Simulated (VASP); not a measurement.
Set up this calculation in VASP 6.6.1, as the native input.

```
Task                   : relaxation of cell and atoms
Functional             : PBE
Potentials or basis    : VASP PAW PBE potentials, release 64 (La, H)
Cutoff                 : 600 eV
k mesh                 : 16 × 16 × 16
Occupations            : gaussian, width 0.1 eV
Spin                   : no spin polarisation
Dipole correction      : no
Further INCAR settings : ALGO = Normal; EDIFF = 1e-06; IBRION = 2; EDIFFG = -0.001; NSW = 80; ISIF = 3
```

The structure of LaH lies in POSCAR:

```
LaH
1.0
    0.0000000000      2.6323522769      2.6323522769
    2.6323522769      0.0000000000      2.6323522769
    2.6323522769      2.6323522769      0.0000000000
La H
1 1
Direct
    0.0000000000      0.0000000000      0.0000000000
    0.5000000000      0.5000000000      0.5000000000
```

One way to write it, as run:

INCAR

```
SYSTEM = LaH
ALGO = Normal
EDIFF = 1E-6
EDIFFG = -0.001
ENCUT = 600
GGA = PE
IBRION = 2
ISIF = 3
ISMEAR = 0
LASPH = .True.
LCHARG = .False.
LREAL = .False.
LWAVE = .False.
NELM = 80
NSW = 80
PREC = Accurate
SIGMA = 0.1
```

KPOINTS

```
k-points
0
Gamma
  16 16 16
  0 0 0
```

Potentials or basis: VASP PAW PBE potentials, release 64 (La, H).

Command:

```sh
$ cat potpaw_PBE.64/La/POTCAR potpaw_PBE.64/H/POTCAR > POTCAR
$ mpirun -np 1 vasp_std > vasp.out
```

Results of the run:

```
Relaxed volume                        : 18.20 Å³/atom
Relaxed cell                          : a = 3.720 Å, b = 3.720 Å, c = 3.720 Å, α = 60.00°, β = 60.00°, γ = 60.00°
Space group after relaxing (to 0.1 Å) : Fm-3m (No. 225)
Energy gained by relaxing             : 0.0 meV/atom
Ionic steps                           : 3
Pressure after relaxing               : 0.0 GPa
Band gap on the k mesh                : zero (bands 6 and 7 overlap by 1.53 eV)
```

Caveat: spin-orbit coupling is left out, which moves the levels of the heavy elements.

It took 2 min on 1 thread of Oxide Virtual Turin-like Processor, with other jobs on the host, peak memory 0.22 GiB.
